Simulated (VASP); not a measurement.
# WS2 (P6_3/mmc) in VASP: a series of runs

The runs below take WS2 through single point, with PBE.

Everything below comes from runs of VASP 6.6.1. Logs are shortened: lines on timing, memory, paths and dates and some standing lists are left out, and cuts for length are marked.

**1. The cell of the first run**

It takes space group P6_3/mmc (No. 194, hexagonal). The conventional cell has a = 3.180 Å, b = 3.180 Å, c = 12.500 Å, α = 90.00°, β = 90.00°, γ = 120.00°. W (site symmetry -6m2) has 6 S at 2.41 Å and 6 W at 3.18 Å within 3.2 Å. Within 3.2 Å of S (site symmetry 3m) lie 3 W at 2.41 Å and 7 S at 3.12 to 3.18 Å.

**2. Single point, PBE**

The input, INCAR:

```
ALGO = Normal
EDIFF = 1E-7
ENCUT = 520
GGA = PE
ISIF = 2
ISMEAR = 0
LASPH = True
LCHARG = False
LREAL = False
LWAVE = False
NBANDS = 35
NELM = 60
PREC = Accurate
SIGMA = 0.1
```

The input, KPOINTS:

```
k-points
0
Gamma
  6 6 2
```

The input, POSCAR:

```
WS2
1.0
    3.1800000000      0.0000000000      0.0000000000
   -1.5900000000      2.7539607840      0.0000000000
    0.0000000000      0.0000000000     12.5000000000
W S
2 4
Direct
    0.3333333333      0.6666666667      0.2500000000
    0.6666666667      0.3333333333      0.7500000000
    0.3333333333      0.6666666667      0.6250000000
    0.6666666667      0.3333333333      0.1250000000
    0.3333333333      0.6666666667      0.8750000000
    0.6666666667      0.3333333333      0.3750000000
```

Potentials or basis: VASP PAW PBE potentials, release 64 (W_sv, S).

Command:

```
$ cat potpaw_PBE.64/W_sv/POTCAR potpaw_PBE.64/S/POTCAR > POTCAR
$ mpirun -np 1 vasp_std > vasp.out
```

OUTCAR:

```text
EDIFF = 1E-7
   ENCUT = 520
   GGA = PE
   ISIF = 2
   ISMEAR = 0
   LASPH = True
   LREAL = False
   NELM = 60
   PREC = Accurate

 ion  position               nearest neighbor table
   1  0.333  0.667  0.250-   4 2.41   6 2.41   4 2.41   6 2.41   4 2.41   6 2.41
   2  0.667  0.333  0.750-   3 2.41   5 2.41   3 2.41   5 2.41   3 2.41   5 2.41
   3  0.333  0.667  0.625-   2 2.41   2 2.41   2 2.41
   4  0.667  0.333  0.125-   1 2.41   1 2.41   1 2.41
   5  0.333  0.667  0.875-   2 2.41   2 2.41   2 2.41
   6  0.667  0.333  0.375-   1 2.41   1 2.41   1 2.41

  LATTYP: Found a hexagonal cell.
 ALAT       =     3.1800000000
 C/A-ratio  =     3.9308176101

  Lattice vectors:

 A1 = (   3.1800000000,   0.0000000000,   0.0000000000)
 A2 = (  -1.5900000000,   2.7539607840,   0.0000000000)
 A3 = (   0.0000000000,   0.0000000000,  12.5000000000)

Analysis of symmetry for initial positions (statically):
=====================================================================
 Subroutine PRICEL returns:
 Original cell was already a primitive cell.

 Routine SETGRP: Setting up the symmetry group for a
 hexagonal supercell.

 Subroutine GETGRP returns: Found 24 space group operations
 (whereof 12 operations were pure point group operations)
 out of a pool of 24 trial point group operations.

The static configuration has the point symmetry D_3d.
 The point group associated with its full space group is D_6h.

Analysis of symmetry for dynamics (positions and initial velocities):
=====================================================================
 Subroutine PRICEL returns:
 Original cell was already a primitive cell.

 Routine SETGRP: Setting up the symmetry group for a
 hexagonal supercell.

 Subroutine GETGRP returns: Found 24 space group operations
 (whereof 12 operations were pure point group operations)
 out of a pool of 24 trial point group operations.

The dynamic configuration has the point symmetry D_3d.
 The point group associated with its full space group is D_6h.

 Subroutine INISYM returns: Found 24 space group operations
 (whereof 12 operations are pure point group operations),
 and found     1 'primitive' translations

----------------------------------------------------------------------------------------

                                     Primitive cell

  volume of cell :     109.4699

  direct lattice vectors                    reciprocal lattice vectors
     3.180000000  0.000000000  0.000000000     0.314465409  0.181556688  0.000000000
    -1.590000000  2.753960784  0.000000000     0.000000000  0.363113377  0.000000000
     0.000000000  0.000000000 12.500000000     0.000000000  0.000000000  0.080000000

  length of vectors
     3.180000000  3.180000000 12.500000000     0.363113377  0.363113377  0.080000000

  position of ions in fractional coordinates (direct lattice)
     0.333333333  0.666666667  0.250000000
     0.666666667  0.333333333  0.750000000
     0.333333333  0.666666667  0.625000000
     0.666666667  0.333333333  0.125000000
     0.333333333  0.666666667  0.875000000
     0.666666667  0.333333333  0.375000000

  ion indices of the primitive-cell ions
   primitive index   ion index
                 1           1
                 2           2
                 3           3
                 4           4
                 5           5
                 6           6

----------------------------------------------------------------------------------------

 KPOINTS: k-points

Automatic generation of k-mesh.
 Grid dimensions read from file:
 generate k-points for:    6    6    2

 Generating k-lattice:

  Cartesian coordinates                     Fractional coordinates (reciprocal lattice)
     0.052410901  0.030259448  0.000000000     0.166666667  0.000000000  0.000000000
     0.000000000  0.060518896  0.000000000     0.000000000  0.166666667  0.000000000
     0.000000000  0.000000000  0.040000000     0.000000000  0.000000000  0.500000000

  Length of vectors
     0.060518896  0.060518896  0.040000000

  Shift w.r.t. Gamma in fractional coordinates (k-lattice)
     0.000000000  0.000000000  0.000000000

 Subroutine IBZKPT returns following result:
 ===========================================

 Found     14 irreducible k-points:

 Following reciprocal coordinates:
            Coordinates               Weight
  0.000000  0.000000  0.000000      1.000000
  0.166667  0.000000  0.000000      6.000000
  0.333333  0.000000  0.000000      6.000000
  0.500000  0.000000  0.000000      3.000000
  0.166667  0.166667  0.000000      6.000000
  0.333333  0.166667  0.000000     12.000000
  0.333333  0.333333  0.000000      2.000000
  0.000000  0.000000  0.500000      1.000000
  0.166667  0.000000  0.500000      6.000000
  0.333333  0.000000  0.500000      6.000000
  0.500000  0.000000  0.500000      3.000000
  0.166667  0.166667  0.500000      6.000000
  0.333333  0.166667  0.500000     12.000000
  0.333333  0.333333  0.500000      2.000000
   k-points           NKPTS =     14   k-points in BZ     NKDIM =     14   number of bands    NBANDS=     35
   number of dos      NEDOS =    301   number of ions     NIONS =      6
   total plane-waves  NPLWV =  55296
   dimension x,y,z NGX =    24 NGY =   24 NGZ =   96
   dimension x,y,z NGXF=    48 NGYF=   48 NGZF=  192
   ions per type =               2   4
   NGX,Y,Z   is equivalent  to a cutoff of  12.55, 12.55, 12.77 a.u.
   NGXF,Y,Z  is equivalent  to a cutoff of  25.09, 25.09, 25.54 a.u.
 SYSTEM =  unknown system
   PREC   = accura    normal or accurate (medium, high low for compatibility)
   ISTART =      0    job   : 0-new  1-cont  2-samecut
   ICHARG =      2    charge: 1-file 2-atom 10-const
   ISPIN  =      1    spin polarized calculation?
   LNONCOLLINEAR =      F non collinear calculations
   LSORBIT =      F    spin-orbit coupling
   LASPH  =      T    aspherical Exc in radial PAW
   ENCUT  =  520.0 eV  38.22 Ry    6.18 a.u.   5.91  5.91 23.24*2*pi/ulx,y,z
   NELM   =     60;   NELMIN=  2; NELMDL= -5     # of ELM steps
   EDIFF  = 0.1E-06   stopping-criterion for ELM
   LREAL  =      F    real-space projection
   EDIFFG = 0.1E-05   stopping-criterion for IOM
   NSW    =      0    number of steps for IOM
   IBRION =     -1    ionic relax: 0-MD 1-quasi-New 2-CG
   NFREE  =      0    steps in history (QN), initial steepest desc. (CG)
   ISIF   =      2    stress and relaxation
   ISYM   =      2    0-nonsym 1-usesym 2-fastsym
   POTIM  = 0.5000    time-step for ionic-motion
   TEBEG  =    0.0;   TEEND  =   0.0 temperature during run
   PSTRESS=    0.0 pullay stress
   NELECT =      52.0000    total number of electrons
   NUPDOWN=      -1.0000    fix difference up-down
   EMIN   =  10.00;   EMAX   =-10.00  energy-range for DOS
   EFERMI =   0.00;   METHOD = LEGACY
   ISMEAR =     0;   SIGMA  =   0.10  broadening in eV -4-tet -1-fermi 0-gaus
   EFERMI_NEDOS =   21; number of points for ismear=-14 and -15
   IALGO  =     38    algorithm
   IMIX   =      4    mixing-type and parameters
     AMIX     =   0.40;   BMIX     =  1.00
     AMIX_MAG =   1.60;   BMIX_MAG =  1.00
  volume/ion in A,a.u.               =      18.24       123.12
  Fermi-wavevector in a.u.,A,eV,Ry     =   1.277353  2.413847 22.199688  1.631631
  Thomas-Fermi vector in A             =   2.409958
   LORBIT       =      0    0 simple, 1 ext, 2 COOP (PROOUT), +10 PAW based schemes
   GGA     = PE    functional components
   LHFCALC =     F    Hartree Fock is set to
   AEXX    =    0.0000 exact exchange contribution
   IVDW    =     0    specifies the selected vdW correction
   LEPSILON=     F    determine dielectric tensor
   LRPA    =     F    only Hartree local field effects (RPA)
 non-spin polarized calculation
 Gauss-broadening in eV      SIGMA  =   0.10
  energy-cutoff  :      520.00
  volume of cell :      109.47
 maximum number of plane-waves:      2976
 NGX is ok and might be reduce to    24

 number of electron      52.0000006 magnetization

 Free energy of the ion-electron system (eV)
  ---------------------------------------------------
  ext. energy  EPLUGINS =         0.00000000
  ---------------------------------------------------
  free energy    TOTEN  =       -47.27705540 eV

  energy without entropy =      -47.27705540  energy(sigma->0) =      -47.27705540

 E-fermi :   7.6693     XC(G=0): -10.7730

 val. band max:        7.1197705890   @ k =   0.0000   0.0000   0.0000
 cond. band min:       8.1816274485   @ k =   0.1667   0.1667   0.0000
 fundamental gap:      1.0618568595
 Fermi energy:         7.6693439080

 k-point     1 :       0.0000    0.0000    0.0000
  band No.  band energies     occupation
      1     -67.5140      2.00000
      2     -67.5140      2.00000
      3     -31.7563      2.00000
      4     -31.7563      2.00000
      5     -31.6030      2.00000
      6     -31.6030      2.00000
[... 27 lines left out ...]
     34       9.6270      0.00000
     35      11.7488      0.00000

 k-point     2 :       0.1667    0.0000    0.0000
  band No.  band energies     occupation
      1     -67.5098      2.00000
      2     -67.5098      2.00000
      3     -31.7409      2.00000
      4     -31.7409      2.00000
      5     -31.6885      2.00000
      6     -31.6885      2.00000
[... 27 lines left out ...]
     34      10.1463      0.00000
     35      13.3606      0.00000

 k-point     3 :       0.3333    0.0000    0.0000
  band No.  band energies     occupation
      1     -67.5013      2.00000
      2     -67.5013      2.00000
      3     -31.8557      2.00000
      4     -31.8557      2.00000
      5     -31.7098      2.00000
      6     -31.7098      2.00000
[... 27 lines left out ...]
     34      11.1328      0.00000
     35      12.9137      0.00000

 k-point     4 :       0.5000    0.0000    0.0000
  band No.  band energies     occupation
      1     -67.4971      2.00000
      2     -67.4971      2.00000
      3     -31.9376      2.00000
      4     -31.9376      2.00000
      5     -31.6942      2.00000
      6     -31.6942      2.00000
[... 27 lines left out ...]
     34      11.3636      0.00000
     35      11.4463      0.00000

 k-point     5 :       0.1667    0.1667    0.0000
  band No.  band energies     occupation
      1     -67.5035      2.00000
      2     -67.5034      2.00000
      3     -31.7987      2.00000
      4     -31.7987      2.00000
      5     -31.7176      2.00000
      6     -31.7176      2.00000
[... 258 lines left out ...]
 k-point    12 :       0.1667    0.1667    0.5000
  band No.  band energies     occupation
      1     -67.5035      2.00000
      2     -67.5035      2.00000
      3     -31.7986      2.00000
      4     -31.7986      2.00000
      5     -31.7176      2.00000
      6     -31.7176      2.00000
[... 27 lines left out ...]
     34      11.1203      0.00000
     35      14.3196      0.00000

 k-point    13 :       0.3333    0.1667    0.5000
  band No.  band energies     occupation
      1     -67.4971      2.00000
      2     -67.4971      2.00000
      3     -31.8959      2.00000
      4     -31.8959      2.00000
      5     -31.7255      2.00000
      6     -31.7255      2.00000
[... 27 lines left out ...]
     34      11.3599      0.00000
     35      12.9385      0.00000

 k-point    14 :       0.3333    0.3333    0.5000
  band No.  band energies     occupation
      1     -67.4950      2.00000
      2     -67.4950      2.00000
      3     -31.8537      2.00000
      4     -31.8537      2.00000
      5     -31.8200      2.00000
      6     -31.8200      2.00000
[... 27 lines left out ...]
     34      11.9085      0.00000
     35      13.5360      0.00000

------------------------ aborting loop because EDIFF is reached ----------------------------------------

  FORCE on cell =-STRESS in cart. coord.  units (eV):
  Direction    XX          YY          ZZ          XY          YZ          ZX
  --------------------------------------------------------------------------------------
  -------------------------------------------------------------------------------------
  Total        1.1087637      1.1087637      2.3830585      0.0000000      0.0000000     -0.0000000
  in kB       16.2276153     16.2276153     34.8779053      0.0000000      0.0000000     -0.0000000
  external PRESSURE =      22.4443786 kB  Pullay stress =       0.0000000 kB

 VOLUME and BASIS-vectors are now :
 -----------------------------------------------------------------------------
  energy-cutoff  :      520.00
  volume of cell :      109.47
      direct lattice vectors                 reciprocal lattice vectors
     3.180000000  0.000000000  0.000000000     0.314465409  0.181556688  0.000000000
    -1.590000000  2.753960784  0.000000000     0.000000000  0.363113377  0.000000000
     0.000000000  0.000000000 12.500000000     0.000000000  0.000000000  0.080000000

 POSITION                                       TOTAL-FORCE (eV/Angst)
 -----------------------------------------------------------------------------------
     -0.00000      1.83597      3.12500        -0.000000      0.000000      0.000000
      1.59000      0.91799      9.37500         0.000000     -0.000000      0.000000
     -0.00000      1.83597      7.81250         0.000000     -0.000000     -0.137049
      1.59000      0.91799      1.56250         0.000000     -0.000000     -0.137049
     -0.00000      1.83597     10.93750         0.000000      0.000000      0.137049
      1.59000      0.91799      4.68750         0.000000      0.000000      0.137049
 -----------------------------------------------------------------------------------
    total drift:                               -0.000000      0.000000     -0.000000

  FREE ENERGIE OF THE ION-ELECTRON SYSTEM (eV)
  ---------------------------------------------------
  free  energy   TOTEN  =       -47.2770554033 eV

  energy  without entropy=      -47.2770554033  energy(sigma->0) =      -47.27705540
```

It took 2.1 min on 1 thread of Intel Xeon 8259CL, shared host; peak memory 0.2 GiB.

What came out:

| Quantity | Value |
| --- | --- |
| Free energy | -47.2771 eV |
| Pressure | 2.2 GPa |
| Largest force | 0.137 eV/Å |
| Band gap on the k mesh | 1.06 eV (least direct gap 1.74 eV) |

Forces in eV/Å, atoms in the order of the input:
```
W    0.000  0.000  0.000
W    0.000  0.000  0.000
S    0.000  0.000 -0.137
S    0.000  0.000 -0.137
S    0.000  0.000  0.137
S    0.000  0.000  0.137
```

Caveat: spin-orbit coupling is left out, which moves the levels of the heavy elements; this functional lacks dispersion, which binds layers or chains, so the pressure and a relaxed spacing across them are unreliable.

**3. Single point, PBE**

This run uses another cell than the first one, of 21.79 Å³/atom.

The input, INCAR:

```
SYSTEM = WS2
PREC = Accurate ; ENCUT = 520
EDIFF = 1E-6 ; ISMEAR = 0
SIGMA = 0.02 ; LREAL = .False.
LASPH = .True. ; NELM = 80
ALGO = Normal ; ISIF = 2
LWAVE = .False. ; LCHARG = .False.
GGA = PE ; NBANDS = 35
```

The input, KPOINTS:

```
regular mesh
0
Gamma
  12 12 2
  0 0 0
```

The input, POSCAR:

```
WS2
1.0
    3.1876581875      0.0000000000      0.0000000000
   -1.5938290938      2.7605929690      0.0000000000
    0.0000000000      0.0000000000     14.8568978330
W S
2 4
Direct
    0.3333333333      0.6666666667      0.2500000000
    0.6666666667      0.3333333333      0.7500000000
    0.3333333333      0.6666666667      0.6442490505
    0.6666666667      0.3333333333      0.1442490505
    0.3333333333      0.6666666667      0.8557509495
    0.6666666667      0.3333333333      0.3557509495
```

Potentials or basis: VASP PAW PBE potentials, release 64 (W_sv, S).

Command:

```
$ cat potpaw_PBE.64/W_sv/POTCAR potpaw_PBE.64/S/POTCAR > POTCAR
$ mpirun -np 1 vasp_std > vasp.out
```

Wall time 5.8 min (1 thread of Intel Xeon 8259CL, shared host); peak memory 0.28 GiB.

The run converged. Its results:

```
Free energy            : -47.3639 eV
Pressure               : 0.0 GPa
Band gap on the k mesh : 1.64 eV (least direct gap 1.80 eV)
```

Forces in eV/Å, atoms in the order of the input:
```
W    0.000  0.000  0.000
W    0.000  0.000  0.000
S    0.000  0.000 -0.003
S    0.000  0.000 -0.003
S    0.000  0.000  0.003
S    0.000  0.000  0.003
```

Levels at points of the mesh, in eV from the valence-band top:
```tsv
k point	band 23	band 24	band 25	band 26	band 27	band 28	band 29	band 30
(0.00, 0.00, 0.00)	-1.79	-1.79	-0.41	0.00	2.70	2.70	2.70	2.70
(0.50, 0.00, 0.00)	-1.45	-1.44	-1.11	-1.09	2.66	2.66	3.08	3.14
(0.00, 0.00, 0.50)	-1.79	-1.79	-0.18	-0.18	2.70	2.70	2.70	2.70
(0.50, 0.00, 0.50)	-1.45	-1.45	-1.10	-1.10	2.66	2.66	3.11	3.11
```

Caveat: spin-orbit coupling is left out, which moves the levels of the heavy elements; this functional lacks dispersion, which binds layers or chains, so the pressure and a relaxed spacing across them are unreliable. A k mesh can miss the band edges.

**4. Single point, PBE**

This run uses another cell than the first one, of 21.79 Å³/atom.

The input, INCAR:

```
PREC = Accurate
ENCUT = 520
EDIFF = 1E-6
ISMEAR = 0
SIGMA = 0.02
LREAL = False
LASPH = True
NELM = 60
ALGO = Normal
ISIF = 2
LWAVE = False
LCHARG = False
GGA = PE
NBANDS = 35
```

The input, KPOINTS:

```
regular mesh
0
Gamma
  12 12 4
```

POSCAR is that of step 3.

Command:

```
$ cat potpaw_PBE.64/W_sv/POTCAR potpaw_PBE.64/S/POTCAR > POTCAR
$ mpirun -np 1 vasp_std > vasp.out
```

It took 7.9 min on 1 thread of Intel Xeon 8259CL, shared host; peak memory 0.34 GiB.

The run converged. Its results:

```
Free energy            : -47.3639 eV
Pressure               : 0.0 GPa
Band gap on the k mesh : 1.64 eV (least direct gap 1.80 eV)
```

Forces on the atoms (eV/Å):
```
W    0.000  0.000  0.000
W    0.000  0.000  0.000
S    0.000  0.000 -0.003
S    0.000  0.000 -0.003
S    0.000  0.000  0.003
S    0.000  0.000  0.003
```

Levels at points of the mesh, in eV from the valence-band top:
```
           k point  band 22  band 23  band 24  band 25  band 26  band 27  band 28  band 29  band 30  band 31
(0.00, 0.00, 0.00)    -1.79    -1.79    -1.79    -0.41     0.00     2.70     2.70     2.70     2.70     2.84
(0.50, 0.00, 0.00)    -2.31    -1.45    -1.44    -1.11    -1.09     2.66     2.66     3.08     3.14     3.75
(0.00, 0.00, 0.50)    -1.79    -1.79    -1.79    -0.18    -0.18     2.70     2.70     2.70     2.70     2.85
(0.50, 0.00, 0.50)    -2.31    -1.45    -1.45    -1.10    -1.10     2.66     2.66     3.11     3.11     3.86
```

Caveat: spin-orbit coupling is left out, which moves the levels of the heavy elements; this functional lacks dispersion, which binds layers or chains, so the pressure and a relaxed spacing across them are unreliable. A k mesh can miss the band edges.

**5. Summary**

```tsv
cell	k mesh	smearing	gap on the mesh (eV)	pressure (GPa)
a = 3.180, b = 3.180, c = 12.500 Å, angles 90.0, 90.0, 120.0°, 6 atoms, atomic positions A	6 × 6 × 2	gaussian 0.1 eV	1.06	2.2
a = 3.188, b = 3.188, c = 14.857 Å, angles 90.0, 90.0, 120.0°, 6 atoms, atomic positions B	12 × 12 × 2	gaussian 0.02 eV	1.64	0.0
a = 3.188, b = 3.188, c = 14.857 Å, angles 90.0, 90.0, 120.0°, 6 atoms, atomic positions B	12 × 12 × 4	gaussian 0.02 eV	1.64	0.0
```

Alike in all rows: task single point; level PBE; potentials or basis VASP PAW PBE potentials, release 64 (W_sv, S); no spin polarisation; cutoff (eV) 520.

Caveats: spin-orbit coupling is left out, which moves the levels of the heavy elements; this functional lacks dispersion, which binds layers or chains, so the pressure and a relaxed spacing across them are unreliable.

Absolute energies hang on the potentials; compare differences alone.
